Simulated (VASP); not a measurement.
Wanted: the native input for a VASP 6.6.1 run.

```yaml
Task: single point
Functional: PBE
Potentials_or_basis: VASP PAW PBE potentials, release 64 (P)
Cutoff: 520 eV
k_mesh: 10 × 8 × 1
Occupations: gaussian, width 0.05 eV
Spin: no spin polarisation
Dipole_correction: yes
Further_INCAR_settings: ALGO = Normal; EDIFF = 1e-06; NBANDS = 42
```

The structure of P lies in POSCAR:

```
P
1.0
    3.3104324780      0.0000000000      0.0000000000
    0.0000000000      4.5577727481      0.0000000000
    0.0000000000      0.0000000000     28.4086952485
P
12
Direct
    0.5000000000      0.9137202409      0.2640036768
    0.0000000000      0.5862797591      0.2640036768
    0.5000000000      0.0862797591      0.3387434508
    0.0000000000      0.4137202409      0.3387434508
    0.0000000000      0.9137202409      0.4626301130
    0.5000000000      0.5862797591      0.4626301130
    0.0000000000      0.0862797591      0.5373698870
    0.5000000000      0.4137202409      0.5373698870
    0.5000000000      0.9137202409      0.6612565492
    0.0000000000      0.5862797591      0.6612565492
    0.5000000000      0.0862797591      0.7359963232
    0.0000000000      0.4137202409      0.7359963232
```

These files were run (other wordings do the same):

INCAR

```
SYSTEM = P
ALGO = Normal
DIPOL = 0.5 0.5 0.500
EDIFF = 1E-6
ENCUT = 520
GGA = PE
IDIPOL = 3
ISIF = 2
ISMEAR = 0
KPAR = 2
LASPH = .True.
LCHARG = .False.
LDIPOL = .True.
LREAL = .False.
LWAVE = .False.
NBANDS = 42
NELM = 100
PREC = Accurate
SIGMA = 0.05
```

KPOINTS

```
k-points
0
Gamma
  10 8 1
  0 0 0
```

Potentials or basis: VASP PAW PBE potentials, release 64 (P).

Command:

```bash
$ cat potpaw_PBE.64/P/POTCAR > POTCAR
$ mpirun -np 2 vasp_std > vasp.out
```

It gave:

- Largest force: 0.091 eV/Å
- Band gap on the k mesh: 0.40 eV

Wall time 3.9 min on 2 MPI ranks on Intel(R) Xeon(R) 6975P-C (Granite Rapids), with other jobs on the host, peak memory 0.68 GiB a rank.
